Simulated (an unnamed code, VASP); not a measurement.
**NaAl5O2 in VASP and in the unnamed code**

```xyz
16
Lattice="2.5105 -1.4500 0.0000 2.5105 1.4500 0.0000 -1.7738 0.0000 29.0279" Properties=species:S:1:pos:R:3 pbc="T T T"
Na    0.7827    0.0000   17.1943
Na    2.4645    0.0000   11.8336
Al    2.4481    0.0000   19.9106
Al   -0.8869    0.0000   14.5139
Al    0.7990    0.0000    9.1173
Al    0.7661    0.0000   22.1397
Al    2.4810    0.0000    6.8881
Al    4.1707    0.0000    2.2961
Al    2.5105    0.0000    0.0000
Al   -0.9235    0.0000   26.7318
Al    2.4246    0.0000   24.4365
Al    0.8226    0.0000    4.5914
O    -0.8970    0.0000   18.8742
O     2.4629    0.0000   15.5259
O     0.7842    0.0000   13.5020
O     4.1442    0.0000   10.1536
```

Change from the starting cell: the structure that the rattled cell fell into.

Alike in both runs: task relaxation of cell and atoms; functional PBE; k mesh 12 × 12 × 1; occupations gaussian, width 0.1 eV; no spin polarisation.

|  | VASP | unnamed code |
| --- | --- | --- |
| version | VASP 6.6.1 | unnamed code |
| potentials or method | VASP PAW PBE potentials, release 64 (Na_pv, Al, O) | scalar-relativistic, plane waves, PAW |
| plane-wave cutoff (eV) | 600 | 420 |
| valence electrons in the cell | 68 | 72 |

```csv
,VASP,unnamed code,unnamed code less VASP
"gap on the k mesh at the Fermi level, each at its own relaxed structure (eV)",none,none,-
relaxed volume (Å³/atom),13.19,13.20,+0.013
relaxed length of the cell vector where the two differ most in proportion (Å),29.056,29.070,+0.0140
```

A gap of «none» marks a metal or a gap that the smearing closes. VASP's potentials hold 68 valence electrons a cell and the unnamed code's 72, so a difference there can come from the potentials and not from the codes.

Time and hardware:

- unnamed code: 66 s of wall time on 1 thread of an Intel Xeon 6975P-C (Granite Rapids), started by `dft run input.yaml --threads 1 --pin off --max-ram 2560MiB --backend cpu --events-out ev --progress --plain --runs-dir out`.

Each time is that of a single run on a host shared with other jobs, which can slow it. The unnamed code's time covers its whole relaxation, of 4 steps. The unnamed code was a development build. These times show the scale of the cost.
